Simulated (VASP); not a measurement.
# Cs (I4_1/amd) in VASP: a series of runs

The runs below take Cs through relaxation of cell and atoms, with LDA.

All numbers are computed with VASP 6.6.1; they aren't measurements. Logs are shortened: lines on timing, memory, paths and dates and some standing lists are left out, and cuts for length are marked.

## 1. The cell of the first run

The structure is tetragonal, space group I4_1/amd (No. 141). Conventional cell: a = 8.885 Å, b = 8.885 Å, c = 4.887 Å, α = 90.00°, β = 90.00°, γ = 90.00°.

## 2. Relaxation of cell and atoms, LDA, target pressure 0.061 GPa, at which the enthalpy is minimised

Contents of INCAR:

```
SYSTEM = Cs
PREC = Accurate ; ENCUT = 500
EDIFF = 1E-7 ; ISMEAR = -1
SIGMA = 0.1 ; LREAL = .FALSE.
LASPH = .TRUE. ; NELM = 120
ALGO = Normal ; ISIF = 3
LWAVE = .FALSE. ; LCHARG = .FALSE.
IBRION = 2 ; NSW = 60
EDIFFG = -0.005 ; PSTRESS = 0.61
GGA_COMPAT = .FALSE. ; NELMIN = 4
```

Contents of KPOINTS:

```
regular mesh
0
G
  9 9 9
  0 0 0
```

Contents of POSCAR:

```
Cs
1.0
   -4.4424053969      4.4424053969      2.4433229683
    4.4424053969     -4.4424053969      2.4433229683
    4.4424053969      4.4424053969     -2.4433229683
Cs
2
Direct
   -0.3750000000     -0.1250000000     -0.2500000000
    0.3750000000      0.1250000000      0.2500000000
```

Potentials or basis: VASP PAW LDA potentials, release 64 (Cs_sv).

Run with:

```
cat potpaw_LDA.64/Cs_sv/POTCAR > POTCAR
mpirun -np 1 vasp_std > vasp.out
```

OUTCAR:

```text
SYSTEM = Cs
   PREC = Accurate
   ENCUT = 500
   EDIFF = 1E-7
   ISMEAR = -1
   LREAL = .FALSE.
   LASPH = .TRUE.
   NELM = 120
   ISIF = 3
   IBRION = 2
   NSW = 60
   EDIFFG = -0.005
   PSTRESS = 0.61
   NELMIN = 4

 ion  position               nearest neighbor table
   1  0.625  0.875  0.750-
   2  0.375  0.125  0.250-

  LATTYP: Found a body centered tetragonal cell.
 ALAT       =     8.8848107938
 C/A-ratio  =     0.5500000000

  Lattice vectors:

 A1 = (  -4.4424053969,   4.4424053969,   2.4433229683)
 A2 = (   4.4424053969,  -4.4424053969,   2.4433229683)
 A3 = (   4.4424053969,   4.4424053969,  -2.4433229683)

Analysis of symmetry for initial positions (statically):
=====================================================================
 Subroutine PRICEL returns:
 Original cell was already a primitive cell.

 Routine SETGRP: Setting up the symmetry group for a
 body centered tetragonal supercell.

 Subroutine GETGRP returns: Found 16 space group operations
 (whereof  4 operations were pure point group operations)
 out of a pool of 16 trial point group operations.

The static configuration has the point symmetry C_2h.
 The point group associated with its full space group is D_4h.

Analysis of symmetry for dynamics (positions and initial velocities):
=====================================================================
 Subroutine PRICEL returns:
 Original cell was already a primitive cell.

 Routine SETGRP: Setting up the symmetry group for a
 body centered tetragonal supercell.

 Subroutine GETGRP returns: Found 16 space group operations
 (whereof  4 operations were pure point group operations)
 out of a pool of 16 trial point group operations.

The dynamic configuration has the point symmetry C_2h.
 The point group associated with its full space group is D_4h.

 Subroutine INISYM returns: Found 16 space group operations
 (whereof  4 operations are pure point group operations),
 and found     1 'primitive' translations

----------------------------------------------------------------------------------------

                                     Primitive cell

  volume of cell :     192.8756

  direct lattice vectors                    reciprocal lattice vectors
    -4.442405397  4.442405397  2.443322968     0.000000000  0.112551637  0.204639340
     4.442405397 -4.442405397  2.443322968     0.112551637  0.000000000  0.204639340
     4.442405397  4.442405397 -2.443322968     0.112551637  0.112551637  0.000000000

  length of vectors
     6.740901909  6.740901909  6.740901909     0.233548990  0.233548990  0.159172052

  position of ions in fractional coordinates (direct lattice)
     0.625000000  0.875000000  0.750000000
     0.375000000  0.125000000  0.250000000

  ion indices of the primitive-cell ions
   primitive index   ion index
                 1           1
                 2           2

----------------------------------------------------------------------------------------

 KPOINTS: regular mesh

Automatic generation of k-mesh.
 Grid dimensions read from file:
 generate k-points for:    9    9    9

 Generating k-lattice:

  Cartesian coordinates                     Fractional coordinates (reciprocal lattice)
     0.000000000  0.012505737  0.022737704     0.111111111  0.000000000 -0.000000000
     0.012505737  0.000000000  0.022737704     0.000000000  0.111111111 -0.000000000
     0.012505737  0.012505737  0.000000000     0.000000000  0.000000000  0.111111111

  Length of vectors
     0.025949888  0.025949888  0.017685784

  Shift w.r.t. Gamma in fractional coordinates (k-lattice)
     0.000000000  0.000000000  0.000000000

 Subroutine IBZKPT returns following result:
 ===========================================

 Found     75 irreducible k-points:

 Following reciprocal coordinates:
            Coordinates               Weight
  0.000000  0.000000  0.000000      1.000000
  0.111111 -0.000000  0.000000      8.000000
  0.222222 -0.000000  0.000000      8.000000
  0.333333 -0.000000  0.000000      8.000000
  0.444444 -0.000000  0.000000      8.000000
  0.111111  0.111111  0.000000      8.000000
[... 16 lines left out ...]
 -0.333333  0.333333  0.000000      4.000000
  0.444444  0.444444  0.000000      8.000000
 [... further k-points ...]
   k-points           NKPTS =     75   k-points in BZ     NKDIM =     75   number of bands    NBANDS=     13
   number of dos      NEDOS =    301   number of ions     NIONS =      2
   total plane-waves  NPLWV = 125000
   dimension x,y,z NGX =    50 NGY =   50 NGZ =   50
   dimension x,y,z NGXF=   100 NGYF=  100 NGZF=  100
   ions per type =               2
   NGX,Y,Z   is equivalent  to a cutoff of  12.33, 12.33, 12.33 a.u.
   NGXF,Y,Z  is equivalent  to a cutoff of  24.66, 24.66, 24.66 a.u.
 SYSTEM =  Cs
   PREC   = accura    normal or accurate (medium, high low for compatibility)
   ISTART =      0    job   : 0-new  1-cont  2-samecut
   ICHARG =      2    charge: 1-file 2-atom 10-const
   ISPIN  =      1    spin polarized calculation?
   LNONCOLLINEAR =      F non collinear calculations
   LSORBIT =      F    spin-orbit coupling
   LASPH  =      T    aspherical Exc in radial PAW
   ENCUT  =  500.0 eV  36.75 Ry    6.06 a.u.  12.29 12.29 12.29*2*pi/ulx,y,z
   NELM   =    120;   NELMIN=  4; NELMDL= -5     # of ELM steps
   EDIFF  = 0.1E-06   stopping-criterion for ELM
   LREAL  =      F    real-space projection
   EDIFFG = -.5E-02   stopping-criterion for IOM
   NSW    =     60    number of steps for IOM
   IBRION =      2    ionic relax: 0-MD 1-quasi-New 2-CG
   NFREE  =      1    steps in history (QN), initial steepest desc. (CG)
   ISIF   =      3    stress and relaxation
   ISYM   =      2    0-nonsym 1-usesym 2-fastsym
   POTIM  = 0.5000    time-step for ionic-motion
   TEBEG  =    0.0;   TEEND  =   0.0 temperature during run
   PSTRESS=    0.6 pullay stress
   NELECT =      18.0000    total number of electrons
   NUPDOWN=      -1.0000    fix difference up-down
   EMIN   =  10.00;   EMAX   =-10.00  energy-range for DOS
   EFERMI =   0.00;   METHOD = LEGACY
   ISMEAR =    -1;   SIGMA  =   0.10  broadening in eV -4-tet -1-fermi 0-gaus
   EFERMI_NEDOS =   21; number of points for ismear=-14 and -15
   IALGO  =     38    algorithm
   IMIX   =      4    mixing-type and parameters
     AMIX     =   0.40;   BMIX     =  1.00
     AMIX_MAG =   1.60;   BMIX_MAG =  1.00
  volume/ion in A,a.u.               =      96.44       650.79
  Fermi-wavevector in a.u.,A,eV,Ry     =   0.742574  1.403262  7.502478  0.551417
  Thomas-Fermi vector in A             =   1.837485
   LORBIT       =      0    0 simple, 1 ext, 2 COOP (PROOUT), +10 PAW based schemes
   GGA     = CA    functional components
   LHFCALC =     F    Hartree Fock is set to
   AEXX    =    0.0000 exact exchange contribution
   IVDW    =     0    specifies the selected vdW correction
   LEPSILON=     F    determine dielectric tensor
   LRPA    =     F    only Hartree local field effects (RPA)
 conjugate gradient relaxation of ions
 non-spin polarized calculation
  energy-cutoff  :      500.00
  volume of cell :      192.88
 maximum number of plane-waves:      4921
 NGX is ok and might be reduce to    50

--------------------------------------- Ionic step        1  -------------------------------------------

 number of electron      18.0000000 magnetization

 Free energy of the ion-electron system (eV)
  ---------------------------------------------------
  ext. energy  EPLUGINS =         0.00000000
  ---------------------------------------------------
  free energy    TOTEN  =        -1.89880435 eV

  energy without entropy =       -1.81671066  energy(sigma->0) =       -1.85775750

------------------------ aborting loop because EDIFF is reached ----------------------------------------

  FORCE on cell =-STRESS in cart. coord.  units (eV):
  Direction    XX          YY          ZZ          XY          YZ          ZX
  --------------------------------------------------------------------------------------
  -------------------------------------------------------------------------------------
  Total        0.1371224      0.1371224      0.0767950     -0.0000000     -0.0000000      0.0000000
  in kB        1.1390470      1.1390470      0.6379200     -0.0000000     -0.0000000      0.0000000
  external PRESSURE =       0.3620047 kB  Pullay stress =       0.6100000 kB
[... 289 lines left out ...]
  enthalpy is  TOTEN    =        -1.8258981671 eV   P V=        0.0746440273

--------------------------------------- Ionic step        9  -------------------------------------------

 number of electron      18.0000003 magnetization

 Free energy of the ion-electron system (eV)
  ---------------------------------------------------
  ext. energy  EPLUGINS =         0.00000000
  ---------------------------------------------------
  free energy    TOTEN  =        -1.90044071 eV

  energy without entropy =       -1.81898040  energy(sigma->0) =       -1.85971056

 E-fermi :   0.7375     XC(G=0):  -5.9651

 val. band max:        0.7342731390   @ k =   0.3333   0.3333   0.1111
 cond. band min:       0.7405151643   @ k =   0.4444   0.1111   0.0000
 fundamental gap:      0.0062420253
 Fermi energy:         0.7374781137

 k-point     1 :       0.0000    0.0000    0.0000
  band No.  band energies     occupation
      1     -23.1147      2.00000
      2     -23.0777      2.00000
      3     -10.0594      2.00000
      4     -10.0594      2.00000
      5      -9.7987      2.00000
      6      -9.7950      2.00000
      7      -9.7805      2.00000
      8      -9.7805      2.00000
      9      -1.1117      2.00000
     10       0.9545      0.20491
     11       1.8456      0.00003
     12       2.2036      0.00000
     13       2.6626      0.00000
[... 353 lines left out ...]
 k-point    24 :       0.4444    0.4444    0.0000
  band No.  band energies     occupation
      1     -23.0955      2.00000
      2     -23.0946      2.00000
      3      -9.9736      2.00000
      4      -9.9608      2.00000
      5      -9.9192      2.00000
      6      -9.9014      2.00000
      7      -9.8024      2.00000
      8      -9.7942      2.00000
      9       0.1994      1.99083
     10       0.2035      1.99045
     11       2.1154      0.00000
     12       2.2536      0.00000
     13       2.4787      0.00000

 [... further k-points ...]
[... 5 lines left out ...]
  --------------------------------------------------------------------------------------
  -------------------------------------------------------------------------------------
  Total        0.0661856      0.0661856      0.0710522     -0.0000000     -0.0000000      0.0000000
  in kB        0.5416711      0.5416711      0.5814997     -0.0000000     -0.0000000      0.0000000
  external PRESSURE =      -0.0550527 kB  Pullay stress =       0.6100000 kB
[... 17 lines left out ...]
  FREE ENERGIE OF THE ION-ELECTRON SYSTEM (eV)
  ---------------------------------------------------
  free  energy   TOTEN  =        -1.9004407097 eV

  energy  without entropy=       -1.8189804027  energy(sigma->0) =       -1.85971056

  enthalpy is  TOTEN    =        -1.8259061498 eV   P V=        0.0745345599

 reached required accuracy - stopping structural energy minimisation
```

Run time: 16 min. Hardware: 1 thread of Oxide Virtual Turin-like, shared host; peak memory 0.35 GiB.

What came out:

* Free energy: -1.9004 eV
* Relaxed volume: 97.88 Å³/atom
* Relaxed cell: a = 6.790 Å, b = 6.790 Å, c = 6.790 Å, α = 97.41°, β = 97.41°, γ = 137.92°
* Space group after relaxing (to 0.1 Å): I4_1/amd (No. 141)
* Energy change on relaxing (the run minimises the enthalpy): -0.8 meV/atom
* Ionic steps: 9
* Pressure after relaxing: 0.1 GPa
* Band gap on the k mesh: zero (bands 9 and 10 overlap by 1.10 eV)

The path:
```tsv
step	energy change (eV)	largest force (eV/Å)	pressure (GPa)	volume (Å³)
1	0.0000	0.0000	0.10	192.88
2	-0.0004	0.0000	0.09	193.48
3	-0.0014	0.0000	0.07	195.32
4	-0.0017	0.0000	0.06	196.08
5	-0.0018	0.0000	0.05	196.35
6	-0.0018	0.0000	0.06	196.22
7	-0.0018	0.0000	0.06	196.15
8	-0.0017	0.0000	0.06	196.05
9	-0.0016	0.0000	0.06	195.77
```

Final structure:
```
Cs
1.0
    -4.48089    4.48089    2.43753
     4.48089   -4.48089    2.43753
     4.48089    4.48089   -2.43753
Cs
2
Cartesian
  4.4809 2.2404 1.8281
  0.0000 2.2404 0.6094
```

Caveat: the cell is relaxed towards a set pressure, so the run minimises the enthalpy, not the energy; spin-orbit coupling is left out, which moves the levels of the heavy elements.

## 3. Relaxation of cell and atoms, LDA, target pressure 0.061 GPa, at which the enthalpy is minimised

This run uses another cell than the first one, of 98.42 Å³/atom.

Contents of INCAR:

```
SYSTEM = Cs
PREC = Accurate
ENCUT = 500
EDIFF = 1E-7
ISMEAR = -1
SIGMA = 0.1
LREAL = .False.
LASPH = .True.
NELM = 120
ALGO = Normal
ISIF = 3
LWAVE = .False.
LCHARG = .False.
IBRION = 2
NSW = 32
EDIFFG = -0.005
PSTRESS = 0.61
GGA_COMPAT = .False.
NELMIN = 4
```

Contents of KPOINTS:

```
regular mesh
0
Gamma
  9 9 9
  0 0 0
```

Contents of POSCAR:

```
Cs
1.0
   -4.4864848452      4.4864848452      2.4447927610
    4.4864848452     -4.4864848452      2.4447927610
    4.4864848452      4.4864848452     -2.4447927610
Cs
2
Direct
   -0.3750000000     -0.1250000000     -0.2500000000
    0.3750000000      0.1250000000      0.2500000000
```

Potentials or basis: VASP PAW LDA potentials, release 64 (Cs_sv).

Run with:

```
cat potpaw_LDA.64/Cs_sv/POTCAR > POTCAR
mpirun -np 1 vasp_std > vasp.out
```

It took 5.5 min on 1 thread of Oxide Virtual Turin-like, shared host; peak memory 0.33 GiB.

Results (log left out):

```yaml
Free_energy: -1.9008 eV
Relaxed_volume: 97.99 Å³/atom
Relaxed_cell: a = 6.791 Å, b = 6.791 Å, c = 6.791 Å, α = 97.42°, β = 97.42°, γ = 137.89°
Space_group_after_relaxing_to_0.1_Å: I4_1/amd (No. 141)
Energy_change_on_relaxing_the_run_minimises_the_enthalpy: +0.1 meV/atom
Ionic_steps: 3
Pressure_after_relaxing: 0.1 GPa
Band_gap_on_the_k_mesh: zero (bands 9 and 10 overlap by 1.10 eV)
```

The path:
```tsv
step	energy change (eV)	largest force (eV/Å)	pressure (GPa)	volume (Å³)
1	0.0000	0.0000	0.05	196.84
2	0.0001	0.0000	0.05	196.63
3	0.0003	0.0000	0.06	195.99
```

Final structure:
```yaml
crystal:
  lattice:
    - [-4.48119, 4.48119, 2.43994]
    - [4.48119, -4.48119, 2.43994]
    - [4.48119, 4.48119, -2.43994]
  atoms:
    - { symbol: Cs, position: [0.62500, 0.87500, 0.75000] }
    - { symbol: Cs, position: [0.37500, 0.12500, 0.25000] }
```

Levels at points of the mesh, in eV from the Fermi level:
```tsv
k point	band 5	band 6	band 7	band 8	band 9	band 10	band 11	band 12	band 13
(0.00, 0.00, 0.00)	-10.54	-10.53	-10.52	-10.52	-1.85	0.22	1.11	1.47	1.93
```

Caveat: the cell is relaxed towards a set pressure, so the run minimises the enthalpy, not the energy; spin-orbit coupling is left out, which moves the levels of the heavy elements.
